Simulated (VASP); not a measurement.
# Co: single point with BLYP

The system is Co.

```xyz
2
Lattice="0.0000 2.5664 2.5664 2.5664 0.0000 2.5664 2.5664 2.5664 0.0000" Properties=species:S:1:pos:R:3 pbc="T T T"
Co    0.6416    0.6416    0.6416
Co    4.4913    4.4913    4.4913
```

This cell differs from its parent crystal: volume scaled by 1.08.

| Item | Value |
| --- | --- |
| Program | VASP 6.6.1 |
| Task | single point |
| Functional | BLYP |
| Potentials or basis | VASP PAW PBE potentials, release 64 (Co) |
| Cutoff | 520 eV |
| k mesh | 12 × 12 × 12 |
| Occupations | fermi-dirac, width 0.1 eV |
| Spin | no spin polarisation |
| Dipole correction | no |
| Further INCAR settings | ALGO = Normal; EDIFF = 1e-06; NBANDS = 16 |

The pressure is -7.4 GPa and the band gap on the k mesh is zero (band 9 reaches 5.79 eV, above the bottom of band 10 at 5.18 eV).

Levels at points of the mesh, in eV from the Fermi level:
```csv
k point,band 6,band 7,band 8,band 9,band 10,band 11,band 12,band 13
"(0.00, 0.00, 0.00)",-2.42,-0.87,-0.87,-0.87,0.22,0.22,12.13,12.13
"(0.50, 0.00, 0.00)",-2.40,-1.04,-0.50,-0.50,0.06,0.06,1.24,8.84
"(0.50, 0.50, 0.00)",-1.80,-1.11,-1.11,0.21,0.21,1.70,1.70,4.70
```

Run time: 25 s on 1 thread of Intel Xeon 6975P-C (shared host), peak memory 0.17 GiB.

Caveat: the PAW data sets were made with another functional, which shifts forces and pressure a little; the run has no spin polarisation. Spin polarisation is off, so any magnetic state and its effect on volume and gap are missing.
